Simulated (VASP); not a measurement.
Write the native input for VASP 6.6.1 that does the following.

| Quantity | Value |
| --- | --- |
| Task | single point |
| Functional | PBE |
| Potentials or basis | VASP PAW PBE potentials, release 64 (Ti_sv) |
| Cutoff | 550 eV |
| k mesh | 12 × 12 × 18 |
| Occupations | gaussian, width 0.1 eV |
| Spin | no spin polarisation |
| Dipole correction | no |
| Second try | not_converged |
| Further INCAR settings | ALGO = All; EDIFF = 1e-06; NBANDS = 25 |

The structure of Ti lies in POSCAR:

```
Ti
1.0
    4.6711270281      0.0000000000      0.0000000000
   -2.3355635141      4.0453146706      0.0000000000
    0.0000000000      0.0000000000      2.8097116989
Ti
3
Direct
    0.0000000000      0.0000000000      0.0000000000
    0.3333333333      0.6666666667      0.5000000000
    0.6666666667      0.3333333333      0.5000000000
```

This isn't the form of Ti at room conditions, which is hcp.

This cell differs from its parent crystal: biaxial strain in the a-b plane: +2.0 %, then relaxed in part.

These files were run (other wordings do the same):

INCAR

```
PREC = Accurate
ENCUT = 550
EDIFF = 1E-6
ISMEAR = 0
SIGMA = 0.1
LREAL = F
LASPH = T
NELM = 300
ALGO = All
ISIF = 2
LWAVE = F
LCHARG = T
GGA = PE
LVHAR = T
NBANDS = 25
GGA_COMPAT = F
ISEARCH = 1
KPAR = 4
```

KPOINTS

```
Automatic mesh
0
Gamma
  12 12 18
```

Potentials or basis: VASP PAW PBE potentials, release 64 (Ti_sv).

The run is started by

```console
$ cat potpaw_PBE.64/Ti_sv/POTCAR > POTCAR
$ mpirun -np 4 vasp_std > vasp.out
```

It gave:

```json
{
  "Pressure": "-3.4 GPa",
  "Band gap on the k mesh": "zero (bands 18 and 19 overlap by 0.27 eV)"
}
```

Caveat: the cell differs from its parent crystal (biaxial strain in the a-b plane: +2.0 %, then relaxed in part); the cell stands under tension.

Run time: 5.9 min on 4 MPI ranks on AMD EPYC 7R43 64-Core Processor (Zen 3), on a shared host, peak memory 0.51 GiB a rank.
